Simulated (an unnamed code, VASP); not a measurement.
# TaN: VASP beside the unnamed code

```
Ta N
1.0
     0.00000    2.17384    2.17384
     2.17384    0.00000    2.17384
     2.17384    2.17384    0.00000
Ta N
1 1
Direct
  0.49891 0.50326 0.50109
  0.01403 0.95791 0.98597
```

Change from the starting cell: mode 4 frozen in at -0.122 Å and mode 6 at -0.061 Å (largest displacements).

Alike in both runs: task single point; functional LDA; k mesh 18 × 18 × 18; occupations gaussian, width 0.15 eV; no spin polarisation.

```csv
,VASP,unnamed code
version,VASP 6.6.1,unnamed code
potentials or method,"VASP PAW LDA potentials, release 64 (Ta_sv_GW, N)","scalar-relativistic, plane waves, PAW"
plane-wave cutoff (eV),700,520
valence electrons in the cell,18,18
```

The unnamed code gave:

- gap on the k mesh at the Fermi level (eV): none
- pressure (GPa): 4.0
- traceless stress, the component that is largest in VASP (GPa): 5.54
- rms of the force components (eV/Å): 0.846

Problem. Estimate VASP's values.

Solution. gap on the k mesh at the Fermi level (eV): none; pressure (GPa): 5.3; traceless stress, the component that is largest in VASP (GPa): 5.61; rms of the force components (eV/Å): 0.860.

The unnamed code warns that its potentials were made for another functional, while VASP's fit it. LDA's correlation is that of Perdew and Zunger in VASP and of Perdew and Wang (1992) in the unnamed code. Atom by atom the forces differ by 0.014 eV/Å (rms over components). A gap of «none» marks a metal or a gap that the smearing closes.

Neither program's run includes spin-orbit coupling.

Cost of the runs:

- unnamed code: 34 s of wall time on 1 thread of an AMD EPYC 7R43 (Zen 3), started by `dft run input.yaml --threads 1 --pin off --max-ram 2048MiB --backend cpu --events-out ev --progress --plain --runs-dir out`.

Each time is that of a single run on a shared host, so it is rough. A run may also have computed things that aren't shown. The unnamed code was a development build. These times show the scale of the cost.
